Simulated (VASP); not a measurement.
# Rb4P (P4/mmm) in VASP: notebook

The runs below take Rb4P through single point, with PBE.

Program: VASP 6.6.1. These are calculated values, not measurements. Logs are shortened: lines on timing, memory, paths and dates and some standing lists are left out, and cuts for length are marked.

### Step 1. The cell of the first run

Symmetry: P4/mmm, No. 123, tetragonal system. The conventional cell has a = 5.663 Å, b = 5.663 Å, c = 8.009 Å, α = 90.00°, β = 90.00°, γ = 90.00°. Within 4.6 Å of Rb (site symmetry 2mm) lie 2 P at 3.47 Å and 6 Rb at 4.00 Å. P (site symmetry 4/mmm) has 8 Rb at 3.47 Å within 4.6 Å.

### Step 2. Single point, PBE (atoms taken out)

File INCAR:

```
SYSTEM = Rb4P
  PREC = Accurate
  ENCUT = 520
  EDIFF = 1E-6
  ISMEAR = 0
  SIGMA = 0.1
  LREAL = .False.
  LASPH = .True.
  NELM = 100
  ALGO = Normal
  ISIF = 2
  LWAVE = .False.
  LCHARG = .True.
  GGA = PE
  LELF = .True.
  LVHAR = .True.
  NBANDS = 28
```

File KPOINTS:

```
Automatic mesh
0
Gamma
  4 4 2
  0 0 0
```

File POSCAR:

```
Rb4P
1.0
    5.6632202900      0.0000000000      0.0000000000
    0.0000000000      5.6632202900      0.0000000000
    0.0000000000      0.0000000000      8.0090029300
Rb P
4 1
Direct
    0.5000000000      0.0000000000      0.2500000000
    0.0000000000      0.5000000000      0.7500000000
    0.5000000000      0.0000000000      0.7500000000
    0.0000000000      0.5000000000      0.2500000000
    0.0000000000      0.0000000000      0.0000000000
```

Potentials or basis: VASP PAW PBE potentials, release 64 (Rb_sv, P).

Command:

```console
> cat potpaw_PBE.64/Rb_sv/POTCAR potpaw_PBE.64/P/POTCAR > POTCAR
> mpirun -np 1 vasp_std > vasp.out
```

OUTCAR:

```text
SYSTEM = Rb4P
   PREC = Accurate
   ENCUT = 520
   EDIFF = 1E-6
   ISMEAR = 0
   LREAL = .False.
   LASPH = .True.
   NELM = 100
   ISIF = 2
   GGA = PE

 ion  position               nearest neighbor table
   1  0.500  0.000  0.250-   5 3.47   5 3.47   3 4.00   3 4.00   4 4.00   4 4.00   4 4.00   4 4.00
                             2 5.66   2 5.66   2 5.66   2 5.66   2 5.66   2 5.66   2 5.66   2 5.66
   2  0.000  0.500  0.750-   5 3.47   5 3.47   4 4.00   4 4.00   3 4.00   3 4.00   3 4.00   3 4.00
                             1 5.66   1 5.66   1 5.66   1 5.66   1 5.66   1 5.66   1 5.66   1 5.66
   3  0.500  0.000  0.750-   5 3.47   5 3.47   1 4.00   1 4.00   2 4.00   2 4.00   2 4.00   2 4.00
                             4 5.66   4 5.66   4 5.66   4 5.66   4 5.66   4 5.66   4 5.66   4 5.66
   4  0.000  0.500  0.250-   5 3.47   5 3.47   2 4.00   2 4.00   1 4.00   1 4.00   1 4.00   1 4.00
                             3 5.66   3 5.66   3 5.66   3 5.66   3 5.66   3 5.66   3 5.66   3 5.66
   5  0.000  0.000  0.000-   1 3.47   2 3.47   3 3.47   4 3.47   2 3.47   4 3.47   1 3.47   3 3.47

  LATTYP: Found a simple tetragonal cell.
 ALAT       =     5.6632202900
 C/A-ratio  =     1.4142135605

  Lattice vectors:

 A1 = (   5.6632202900,   0.0000000000,   0.0000000000)
 A2 = (   0.0000000000,   5.6632202900,   0.0000000000)
 A3 = (   0.0000000000,   0.0000000000,   8.0090029300)

Analysis of symmetry for initial positions (statically):
=====================================================================
 Subroutine PRICEL returns:
 Original cell was already a primitive cell.

 Routine SETGRP: Setting up the symmetry group for a
 simple tetragonal supercell.

 Subroutine GETGRP returns: Found 16 space group operations
 (whereof 16 operations were pure point group operations)
 out of a pool of 16 trial point group operations.

The static configuration has the point symmetry D_4h.

Analysis of symmetry for dynamics (positions and initial velocities):
=====================================================================
 Subroutine PRICEL returns:
 Original cell was already a primitive cell.

 Routine SETGRP: Setting up the symmetry group for a
 simple tetragonal supercell.

 Subroutine GETGRP returns: Found 16 space group operations
 (whereof 16 operations were pure point group operations)
 out of a pool of 16 trial point group operations.

The dynamic configuration has the point symmetry D_4h.

 Subroutine INISYM returns: Found 16 space group operations
 (whereof 16 operations are pure point group operations),
 and found     1 'primitive' translations

----------------------------------------------------------------------------------------
[... 91 lines left out ...]
   NFREE  =      0    steps in history (QN), initial steepest desc. (CG)
   ISIF   =      2    stress and relaxation
   ISYM   =      2    0-nonsym 1-usesym 2-fastsym
   POTIM  = 0.5000    time-step for ionic-motion
   TEBEG  =    0.0;   TEEND  =   0.0 temperature during run
   PSTRESS=    0.0 pullay stress
   NELECT =      41.0000    total number of electrons
   NUPDOWN=      -1.0000    fix difference up-down
   EMIN   =  10.00;   EMAX   =-10.00  energy-range for DOS
   EFERMI =   0.00;   METHOD = LEGACY
   ISMEAR =     0;   SIGMA  =   0.10  broadening in eV -4-tet -1-fermi 0-gaus
   EFERMI_NEDOS =   21; number of points for ismear=-14 and -15
   IALGO  =     38    algorithm
   IMIX   =      4    mixing-type and parameters
     AMIX     =   0.40;   BMIX     =  1.00
     AMIX_MAG =   1.60;   BMIX_MAG =  1.00
  volume/ion in A,a.u.               =      51.37       346.68
  Fermi-wavevector in a.u.,A,eV,Ry     =   0.888044  1.678159 10.729848  0.788622
  Thomas-Fermi vector in A             =   2.009422
   LORBIT       =      0    0 simple, 1 ext, 2 COOP (PROOUT), +10 PAW based schemes
   GGA     = PE    functional components
   LHFCALC =     F    Hartree Fock is set to
   AEXX    =    0.0000 exact exchange contribution
   IVDW    =     0    specifies the selected vdW correction
   LEPSILON=     F    determine dielectric tensor
   LRPA    =     F    only Hartree local field effects (RPA)
 non-spin polarized calculation
 Gauss-broadening in eV      SIGMA  =   0.10
  energy-cutoff  :      520.00
  volume of cell :      256.87
 maximum number of plane-waves:      6958
   NGX = 21   NGY = 21   NGZ = 29

 number of electron      40.9999997 magnetization

 Free energy of the ion-electron system (eV)
  ---------------------------------------------------
  ext. energy  EPLUGINS =         0.00000000
  ---------------------------------------------------
  free energy    TOTEN  =        -9.33612282 eV

  energy without entropy =       -9.31552913  energy(sigma->0) =       -9.32582598

 E-fermi :   0.9680     XC(G=0):  -6.6958

 val. band max:        0.9450404088   @ k =   0.2500   0.2500   0.0000
 cond. band min:       0.9904537862   @ k =   0.2500   0.2500   0.5000
 fundamental gap:      0.0454133774
 Fermi energy:         0.9680403278

 k-point     1 :       0.0000    0.0000    0.0000
  band No.  band energies     occupation
      1     -27.2954      2.00000
      2     -27.2679      2.00000
      3     -27.2416      2.00000
      4     -27.2161      2.00000
      5     -11.6846      2.00000
      6     -11.6118      2.00000
[... 361 lines left out ...]
     27       4.4087      0.00000
     28       4.8937      0.00000

------------------------ aborting loop because EDIFF is reached ----------------------------------------

  FORCE on cell =-STRESS in cart. coord.  units (eV):
  Direction    XX          YY          ZZ          XY          YZ          ZX
  --------------------------------------------------------------------------------------
  -------------------------------------------------------------------------------------
  Total        1.2638498      1.2638498      0.5046956      0.0000000      0.0000000     -0.0000000
  in kB        7.8831661      7.8831661      3.1480001      0.0000000      0.0000000     -0.0000000
  external PRESSURE =       6.3047774 kB  Pullay stress =       0.0000000 kB

 VOLUME and BASIS-vectors are now :
 -----------------------------------------------------------------------------
  energy-cutoff  :      520.00
  volume of cell :      256.87
      direct lattice vectors                 reciprocal lattice vectors
     5.663220290  0.000000000  0.000000000     0.176577980  0.000000000  0.000000000
     0.000000000  5.663220290  0.000000000     0.000000000  0.176577980  0.000000000
     0.000000000  0.000000000  8.009002930     0.000000000  0.000000000  0.124859487

 POSITION                                       TOTAL-FORCE (eV/Angst)
 -----------------------------------------------------------------------------------
      2.83161      0.00000      2.00225        -0.000000      0.000000     -0.348580
      0.00000      2.83161      6.00675         0.000000      0.000000      0.348580
      2.83161      0.00000      6.00675        -0.000000     -0.000000      0.348580
      0.00000      2.83161      2.00225        -0.000000      0.000000     -0.348580
      0.00000      0.00000      0.00000        -0.000000      0.000000      0.000000
 -----------------------------------------------------------------------------------
    total drift:                                0.000000      0.000000     -0.000000

  FREE ENERGIE OF THE ION-ELECTRON SYSTEM (eV)
  ---------------------------------------------------
  free  energy   TOTEN  =        -9.3361228177 eV

  energy  without entropy=       -9.3155291344  energy(sigma->0) =       -9.32582598
```

Wall time 62 s (1 thread of AMD EPYC 9R45 (Zen 5), shared host); peak memory 0.29 GiB.

Results:

- Free energy: -9.3361 eV
- Pressure: 0.6 GPa
- Largest force: 0.349 eV/Å
- Band gap on the k mesh: zero (an odd number of electrons rules out a gap without spin polarisation)

Forces in eV/Å, atoms in the order of the input:
```
Rb   0.000  0.000 -0.349
Rb   0.000  0.000  0.349
Rb   0.000  0.000  0.349
Rb   0.000  0.000 -0.349
P    0.000  0.000  0.000
```

Caveat: the k points lie up to 0.39 Å⁻¹ apart, too coarse for converged energies and pressures of a metal; the cell differs from its parent crystal (atoms taken out).

### Step 3. Single point, PBE

File INCAR:

```
PREC     = Accurate       # precision mode
ENCUT    = 520            # plane-wave cutoff, eV
EDIFF    = 1E-6           # SCF threshold, eV
ISMEAR   = 0              # smearing method
SIGMA    = 0.2            # smearing width, eV
LREAL    = F              # projectors in reciprocal space
LASPH    = T              # aspherical terms in the spheres
NELM     = 80             # most SCF steps
ALGO     = Normal         # electronic algorithm
ISIF     = 2              # what is computed and relaxed
LWAVE    = F              # write WAVECAR
LCHARG   = T              # write CHGCAR
GGA      = PE             # functional
LELF     = T              # ELF
LVHAR    = T            
NBANDS   = 52             # bands
```

File KPOINTS:

```
regular mesh
0
Gamma
  4 4 2
```

File POSCAR:

```
Rb4P
1.0
    5.8658525512      0.0000000000      0.0000000000
    0.0000000000      5.8658525512      0.0000000000
    0.0000000000      0.0000000000     17.5454354098
Rb P
8 2
Direct
    0.5000000000      0.0000000000      0.1078553626
    0.5000000000      0.0000000000      0.6078553626
    0.0000000000      0.5000000000      0.3921446374
    0.0000000000      0.5000000000      0.8921446374
    0.5000000000      0.0000000000      0.3921446374
    0.5000000000      0.0000000000      0.8921446374
    0.0000000000      0.5000000000      0.1078553626
    0.0000000000      0.5000000000      0.6078553626
    0.0000000000      0.0000000000      0.0000000000
    0.0000000000      0.0000000000      0.5000000000
```

Potentials or basis: VASP PAW PBE potentials, release 64 (Rb_sv, P).

Command:

```console
> cat potpaw_PBE.64/Rb_sv/POTCAR potpaw_PBE.64/P/POTCAR > POTCAR
> mpirun -np 1 vasp_std > vasp.out
```

OUTCAR:

```text
PREC = Accurate
   ENCUT = 520
   EDIFF = 1E-6
   ISMEAR = 0
   LREAL = F
   LASPH = T
   NELM = 80
   ISIF = 2
   GGA = PE

 ion  position               nearest neighbor table
   1  0.500  0.000  0.108-   9 3.49   9 3.49   6 3.78   7 4.15   7 4.15   7 4.15   7 4.15   5 4.99
                             4 5.62   4 5.62   4 5.62   4 5.62
   2  0.500  0.000  0.608-  10 3.49  10 3.49   5 3.78   8 4.15   8 4.15   8 4.15   8 4.15   6 4.99
                             3 5.62   3 5.62   3 5.62   3 5.62
   3  0.000  0.500  0.392-  10 3.49  10 3.49   8 3.78   5 4.15   5 4.15   5 4.15   5 4.15   7 4.99
                             2 5.62   2 5.62   2 5.62   2 5.62
   4  0.000  0.500  0.892-   9 3.49   9 3.49   7 3.78   6 4.15   6 4.15   6 4.15   6 4.15   8 4.99
                             1 5.62   1 5.62   1 5.62   1 5.62
   5  0.500  0.000  0.392-  10 3.49  10 3.49   2 3.78   3 4.15   3 4.15   3 4.15   3 4.15   1 4.99
                             8 5.62   8 5.62   8 5.62   8 5.62
   6  0.500  0.000  0.892-   9 3.49   9 3.49   1 3.78   4 4.15   4 4.15   4 4.15   4 4.15   2 4.99
                             7 5.62   7 5.62   7 5.62   7 5.62
   7  0.000  0.500  0.108-   9 3.49   9 3.49   4 3.78   1 4.15   1 4.15   1 4.15   1 4.15   3 4.99
                             6 5.62   6 5.62   6 5.62   6 5.62
[... 872 lines left out ...]

------------------------ aborting loop because EDIFF is reached ----------------------------------------

  FORCE on cell =-STRESS in cart. coord.  units (eV):
  Direction    XX          YY          ZZ          XY          YZ          ZX
  --------------------------------------------------------------------------------------
  -------------------------------------------------------------------------------------
  Total        0.1538496      0.1538496      0.1720492      0.0000000     -0.0000000      0.0000000
  in kB        0.4083010      0.4083010      0.4566009      0.0000000     -0.0000000      0.0000000
  external PRESSURE =       0.4244010 kB  Pullay stress =       0.0000000 kB

 VOLUME and BASIS-vectors are now :
 -----------------------------------------------------------------------------
  energy-cutoff  :      520.00
  volume of cell :      603.71
      direct lattice vectors                 reciprocal lattice vectors
     5.865852551  0.000000000  0.000000000     0.170478203  0.000000000  0.000000000
     0.000000000  5.865852551  0.000000000     0.000000000  0.170478203  0.000000000
     0.000000000  0.000000000 17.545435410     0.000000000  0.000000000  0.056994881

 POSITION                                       TOTAL-FORCE (eV/Angst)
 -----------------------------------------------------------------------------------
      2.93293      0.00000      1.89237        -0.000000     -0.000000      0.009377
      2.93293      0.00000     10.66509        -0.000000     -0.000000      0.009377
      0.00000      2.93293      6.88035        -0.000000      0.000000     -0.009377
      0.00000      2.93293     15.65307        -0.000000      0.000000     -0.009377
      2.93293      0.00000      6.88035         0.000000     -0.000000     -0.009377
      2.93293      0.00000     15.65307         0.000000     -0.000000     -0.009377
      0.00000      2.93293      1.89237         0.000000      0.000000      0.009377
      0.00000      2.93293     10.66509         0.000000     -0.000000      0.009377
      0.00000      0.00000      0.00000        -0.000000     -0.000000     -0.000000
      0.00000      0.00000      8.77272        -0.000000     -0.000000     -0.000000
 -----------------------------------------------------------------------------------
    total drift:                                0.000000      0.000000      0.000000

  FREE ENERGIE OF THE ION-ELECTRON SYSTEM (eV)
  ---------------------------------------------------
  free  energy   TOTEN  =       -19.2228445095 eV

  energy  without entropy=      -19.1150104320  energy(sigma->0) =      -19.16892747
```

OSZICAR:

```text
N       E                     dE             d eps       ncg     rms          rms(c)
DAV:   1     0.611513366930E+03    0.61151E+03   -0.32542E+04  1248   0.126E+03
DAV:   2     0.433291817425E+02   -0.56818E+03   -0.55392E+03  1656   0.268E+02
DAV:   3    -0.247867856648E+02   -0.68116E+02   -0.67921E+02  1640   0.864E+01
DAV:   4    -0.271727770103E+02   -0.23860E+01   -0.23816E+01  1696   0.193E+01
DAV:   5    -0.273249886507E+02   -0.15221E+00   -0.15219E+00  1912   0.333E+00    0.873E+00
DAV:   6    -0.198258791363E+02    0.74991E+01   -0.16014E+01  1392   0.811E+00    0.630E+00
DAV:   7    -0.193942744619E+02    0.43160E+00   -0.57529E+00  1612   0.428E+00    0.451E+00
DAV:   8    -0.194943784732E+02   -0.10010E+00   -0.22497E+00  1408   0.222E+00    0.192E+00
DAV:   9    -0.192056406877E+02    0.28874E+00   -0.70554E-01  1404   0.196E+00    0.120E+00
DAV:  10    -0.192187910158E+02   -0.13150E-01   -0.87631E-02  1524   0.529E-01    0.873E-01
DAV:  11    -0.192829645686E+02   -0.64174E-01   -0.18970E-01  1460   0.777E-01    0.900E-01
DAV:  12    -0.192211209156E+02    0.61844E-01   -0.17894E-01  1416   0.765E-01    0.191E-01
DAV:  13    -0.192226728241E+02   -0.15519E-02   -0.17146E-02  1384   0.252E-01    0.820E-02
DAV:  14    -0.192228334935E+02   -0.16067E-03   -0.10450E-03  1780   0.588E-02    0.396E-02
DAV:  15    -0.192228638291E+02   -0.30336E-04   -0.10466E-03  1508   0.548E-02    0.281E-02
DAV:  16    -0.192228425762E+02    0.21253E-04   -0.12280E-04  1344   0.228E-02    0.143E-02
DAV:  17    -0.192228446900E+02   -0.21138E-05   -0.17733E-05  1300   0.121E-02    0.798E-03
DAV:  18    -0.192228445095E+02    0.18047E-06   -0.10391E-06  1060   0.278E-03
   1 F= -.19222845E+02 E0= -.19168927E+02  d E =-.107834E+00
```

stdout:

```text
POSCAR found type information on POSCAR RbP
 POSCAR found :  2 types and      10 ions
 scaLAPACK will be used
 LDA part: xc-table for (Slater+PW92), standard interpolation
 POSCAR, INCAR and KPOINTS ok, starting setup
 FFT: planning ... GRIDC
 FFT: planning ... GRID_SOFT
 FFT: planning ... GRID
 WAVECAR not read
 entering main loop
```

Run time: 7 min. Hardware: 1 thread of AMD EPYC 9R45 (Zen 5), shared host; peak memory 0.79 GiB.

What came out:

```
Free energy            : -19.2228 eV
Pressure               : 0.0 GPa
Largest force          : 0.009 eV/Å
Band gap on the k mesh : zero (bands 41 and 42 overlap by 1.30 eV)
```

Forces on the atoms (eV/Å):
```
Rb   0.000  0.000  0.009
Rb   0.000  0.000  0.009
Rb   0.000  0.000 -0.009
Rb   0.000  0.000 -0.009
Rb   0.000  0.000 -0.009
Rb   0.000  0.000 -0.009
Rb   0.000  0.000  0.009
Rb   0.000  0.000  0.009
P    0.000  0.000  0.000
P    0.000  0.000  0.000
```

### Step 4. Single point, PBE (atoms taken out)

File INCAR:

```
PREC     = Accurate       # precision mode
ENCUT    = 520            # plane-wave cutoff, eV
EDIFF    = 1E-7           # SCF threshold, eV
ISMEAR   = 0              # smearing method
SIGMA    = 0.1            # smearing width, eV
LREAL    = F              # projectors in reciprocal space
LASPH    = T              # aspherical terms in the spheres
NELM     = 60             # most SCF steps
ALGO     = Normal         # electronic algorithm
ISIF     = 2              # what is computed and relaxed
LWAVE    = F              # write WAVECAR
LCHARG   = F              # write CHGCAR
GGA      = PE             # functional
NBANDS   = 28             # bands
```

File KPOINTS:

```
Automatic mesh
0
Gamma
  8 8 6
```

File POSCAR:

```
Rb4P
1.0
    5.8658525512      0.0000000000      0.0000000000
    0.0000000000      5.8658525512      0.0000000000
    0.0000000000      0.0000000000      8.7727177049
Rb P
4 1
Direct
    0.5000000000      0.0000000000      0.2157107253
    0.0000000000      0.5000000000      0.7842892747
    0.5000000000      0.0000000000      0.7842892747
    0.0000000000      0.5000000000      0.2157107253
    0.0000000000      0.0000000000      0.0000000000
```

Command:

```console
> cat potpaw_PBE.64/Rb_sv/POTCAR potpaw_PBE.64/P/POTCAR > POTCAR
> mpirun -np 1 vasp_std > vasp.out
```

It took 7.3 min on 1 thread of AMD EPYC 9R45 (Zen 5), shared host; peak memory 0.63 GiB.

It converged, with:

| Property | Result |
| --- | --- |
| Free energy | -9.5895 eV |
| Pressure | 0.0 GPa |
| Largest force | 0.011 eV/Å |
| Band gap on the k mesh | zero (an odd number of electrons rules out a gap without spin polarisation) |

Forces on the atoms (eV/Å):
```
Rb   0.000  0.000  0.011
Rb   0.000  0.000 -0.011
Rb   0.000  0.000 -0.011
Rb   0.000  0.000  0.011
P    0.000  0.000  0.000
```

Levels at points of the mesh, in eV from the Fermi level:
```csv
k point,band 17,band 18,band 19,band 20,band 21,band 22,band 23,band 24
"(0.00, 0.00, 0.00)",-8.00,-1.22,-1.17,-0.55,-0.55,0.90,1.05,2.62
"(0.50, 0.00, 0.00)",-7.91,-1.21,-0.67,-0.52,0.19,0.19,1.58,1.70
"(0.50, 0.50, 0.00)",-7.84,-1.03,-1.03,-0.26,0.74,1.07,1.12,1.49
"(0.00, 0.00, 0.50)",-8.00,-1.55,-0.54,-0.54,-0.26,-0.20,1.81,2.38
"(0.50, 0.00, 0.50)",-7.91,-1.08,-0.81,-0.52,-0.04,0.74,1.24,2.17
"(0.50, 0.50, 0.50)",-7.84,-0.95,-0.95,-0.30,0.77,1.07,1.16,1.16
```

Caveat: the cell differs from its parent crystal (atoms taken out).

### Step 5. Summary

```tsv
cell	k mesh	smearing	gap on the mesh (eV)	pressure (GPa)	largest force (eV/Å)
a = 5.663, b = 5.663, c = 8.009 Å, 5 atoms, atomic positions A	4 × 4 × 2	gaussian 0.1 eV	none	0.6	0.35
a = 5.866, b = 5.866, c = 17.545 Å, 10 atoms, atomic positions B	4 × 4 × 2	gaussian 0.2 eV	none	0.0	0.01
a = 5.866, b = 5.866, c = 8.773 Å, 5 atoms, atomic positions C	8 × 8 × 6	gaussian 0.1 eV	none	0.0	0.01
```

Alike in all rows: task single point; level PBE; potentials or basis VASP PAW PBE potentials, release 64 (Rb_sv, P); no spin polarisation; cutoff (eV) 520.

Caveats: some runs use coarse meshes.

Absolute energies hang on the potentials; compare differences alone.

The gap in the log of VASP goes by the Fermi energy; the results here count the filled bands.